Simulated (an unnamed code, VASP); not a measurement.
**Tl: VASP beside the unnamed code**

The input INCAR:

```
SYSTEM = Tl
ALGO     = Normal         ! electronic algorithm
EDIFF    = 1E-6           ! SCF threshold, eV
ENCUT    = 520            ! plane-wave cutoff, eV
GGA      = PS             ! functional
ISIF     = 2              ! what is computed and relaxed
ISMEAR   = 0              ! smearing method
LASPH    = .TRUE.         ! aspherical terms in the spheres
LCHARG   = .TRUE.         ! write CHGCAR
LELF     = .TRUE.         ! ELF
LREAL    = .FALSE.        ! projectors in reciprocal space
LVHAR    = .TRUE.       
LWAVE    = .FALSE.        ! write WAVECAR
NBANDS   = 12             ! bands
NELM     = 80             ! most SCF steps
PREC     = Accurate       ! precision mode
SIGMA    = 0.15           ! smearing width, eV
```

Contents of KPOINTS:

```
k-points
0
G
  18 18 18
  0 0 0
```

POSCAR

```
Tl
1.0
   -1.9992300000      1.9992300000      1.9992300000
    1.9992300000     -1.9992300000      1.9992300000
    1.9992300000      1.9992300000     -1.9992300000
Tl
1
Direct
    0.0000000000      0.0000000000      0.0000000000
```

Input for the unnamed code:

```yaml
crystal:
  lattice:
    - [-1.99923, 1.99923, 1.99923]
    - [1.99923, -1.99923, 1.99923]
    - [1.99923, 1.99923, -1.99923]
  atoms:
    - { symbol: Tl, position: [0.0, 0.0, 0.0] }
basis:
  ecutwfc: 420
kpoints:
  mp_grid: { grid: [18, 18, 18] }
hamiltonian:
  xc: pbesol
scf:
  occupations: { method: gaussian, width: 0.15 }
output:
  forces: true
  stress: true
  eigenvalues: true
```

Change from the starting cell: strain +0.030 along x and y, +0.030 along z, atoms carried along.

Alike in both runs: task single point; functional PBEsol; k mesh 18 × 18 × 18; occupations gaussian, width 0.15 eV; no spin polarisation.

|  | VASP | unnamed code |
| --- | --- | --- |
| version | VASP 6.6.1 | unnamed code |
| potentials or method | VASP PAW PBE potentials, release 64 (Tl_d) | scalar-relativistic, plane waves, PAW |
| plane-wave cutoff (eV) | 520 | 420 |
| valence electrons in the cell | 13 | 13 |

|  | VASP | unnamed code | unnamed code less VASP |
| --- | --- | --- | --- |
| gap on the k mesh at the Fermi level (eV) | none | none | - |
| pressure (GPa) | -3.1 | -3.0 | +0.06 |

VASP's potentials were made for PBE, not for PBEsol. A gap of «none» marks a metal or a gap that the smearing closes.

Neither program's run includes spin-orbit coupling.

Cost of the runs:

- unnamed code: 3.6 s of wall time on 1 thread of an Arm Neoverse V1, started by `dft run input.yaml --threads 1 --pin off --max-ram 2560MiB --backend cpu --events-out ev --progress --plain --runs-dir out`.

Each time is that of a single run on a shared host, so it is rough. A time includes anything else that the run computed. The unnamed code was a development build.
